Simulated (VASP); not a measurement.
Runs of VASP 6.6.1 on CuNiAu. The structure is that of space group P3m1 (No. 156), or close to it. The cells are those of the table. 

```tsv
level	spin	cell	k mesh	smearing	gap on the mesh (eV)	pressure (GPa)	moment (μB)	largest force (eV/Å)
PBE	collinear, ferromagnetic start	a = 2.746, b = 2.746, c = 6.341 Å, angles 90.0, 90.0, 120.0°, 3 atoms	3 × 3 × 1	methfessel-paxton 0.12 eV	none	0.7	0.13	0.13
PBE	off	a = 2.730, b = 2.720, c = 6.327 Å, angles 89.7, 89.4, 119.4°, 3 atoms	3 × 3 × 1	gaussian 0.1 eV	none	(a)	-	0.14
BLYP	collinear, zero start	a = 2.746, b = 2.746, c = 6.341 Å, angles 90.0, 90.0, 120.0°, 3 atoms	3 × 3 × 1	gaussian 0.1 eV	none	10.6	0.00	0.08
PBE+D3(BJ)	off	a = 2.746, b = 2.746, c = 6.341 Å, angles 90.0, 90.0, 120.0°, 3 atoms	3 × 3 × 1	gaussian 0.1 eV	none	-4.9	-	0.12
RPBE	off	a = 2.746, b = 2.746, c = 6.341 Å, angles 90.0, 90.0, 120.0°, 3 atoms	6 × 6 × 2	gaussian 0.1 eV	none	(c)	-	0.06
PBE	off	a = 2.746, b = 2.746, c = 6.341 Å, angles 90.0, 90.0, 120.0°, 3 atoms	6 × 6 × 2	fermi-dirac 0.0861733 eV	none	0.7	-	0.05
PBE	off	a = 2.746, b = 2.746, c = 6.341 Å, angles 90.0, 90.0, 120.0°, 3 atoms	3 × 3 × 1	gaussian 0.1 eV	none	(b)	-	0.13
PBE	off	a = 2.746, b = 2.746, c = 6.341 Å, angles 90.0, 90.0, 120.0°, 3 atoms	1 × 6 × 3	gaussian 0.1 eV	none	-9.1	-	0.44
revPBE+D3(BJ)	off	a = 2.746, b = 2.746, c = 6.341 Å, angles 90.0, 90.0, 120.0°, 3 atoms	3 × 3 × 1	methfessel-paxton 0.012 eV	none	-7.4	-	0.15
PBE	off	a = 2.746, b = 2.746, c = 6.341 Å, angles 90.0, 90.0, 120.0°, 3 atoms	6 × 6 × 2	gaussian 0.1 eV	none	0.7	-	0.06
PBEsol	off	a = 2.746, b = 2.746, c = 6.341 Å, angles 90.0, 90.0, 120.0°, 3 atoms	2 × 5 × 1	gaussian 0.1 eV	none	0.1	-	0.22
```

Alike in all rows: task single point; potentials or basis VASP PAW PBE potentials, release 64 (Cu, Ni, Au); cutoff (eV) 600.

Problem. Fill in the values left out.

Solution. (a) 2.6; (b) 0.9; (c) 5.1.

Caveats: all runs use coarse meshes; spin-orbit coupling is left out, which moves the levels of the heavy elements; the PAW data sets were made with another functional, which shifts forces and pressure a little (some runs); pairwise dispersion overbinds metals, which lowers pressure and volume (some runs).

A k mesh can miss the band edges, and the runs leave out spin-orbit coupling on Au.

A gap of «none» marks levels without a gap at the run's occupations.

Wall-clock times with 3 atoms in the input: revPBE+D3(BJ) single point, 13 s; PBE+D3(BJ) single point, 22 s; PBEsol single point, 30 s; RPBE single point, 34 s; PBE single point (6 runs), 24 to 61 s each; BLYP single point, 81 s. They ran on one MPI rank of AMD EPYC 7R43 (Zen 3) or Intel Xeon 8259CL. Launch command: `mpirun -np 1 vasp_std > vasp.out`. The times give a sense of scale, and aren't a controlled comparison. The hosts were shared with other jobs, which can slow a run.
